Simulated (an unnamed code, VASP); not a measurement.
## CaSe: VASP beside the unnamed code

```
CELL_PARAMETERS angstrom
0.00000 3.19161 3.19161
3.19161 0.00000 3.19161
3.19161 3.19161 0.00000
ATOMIC_POSITIONS crystal
Ca 0.00000 0.00000 0.00000
Se 0.25000 0.25000 0.25000
```

Alike in both runs: task single point; functional PBE; k mesh 6 × 6 × 6; occupations gaussian, width 0.1 eV; no spin polarisation.

|  | VASP | unnamed code |
| --- | --- | --- |
| version | VASP 6.6.1 | unnamed code |
| potentials or method | VASP PAW PBE potentials, release 64 (Ca_sv, Se), cutoff 500 eV | scalar-relativistic, plane waves, PAW |
| valence electrons in the cell | 16 | 26 |

```tsv
	VASP	unnamed code	unnamed code less VASP
gap on the k mesh at the Fermi level (eV)	3.45	3.46	+0.002
least direct gap on the mesh (eV)	3.56	3.56	+0.006
pressure (GPa)	3.9	3.7	-0.14
```

VASP's potentials hold 16 valence electrons a cell and the unnamed code's 26, so a difference there can come from the potentials and not from the codes.
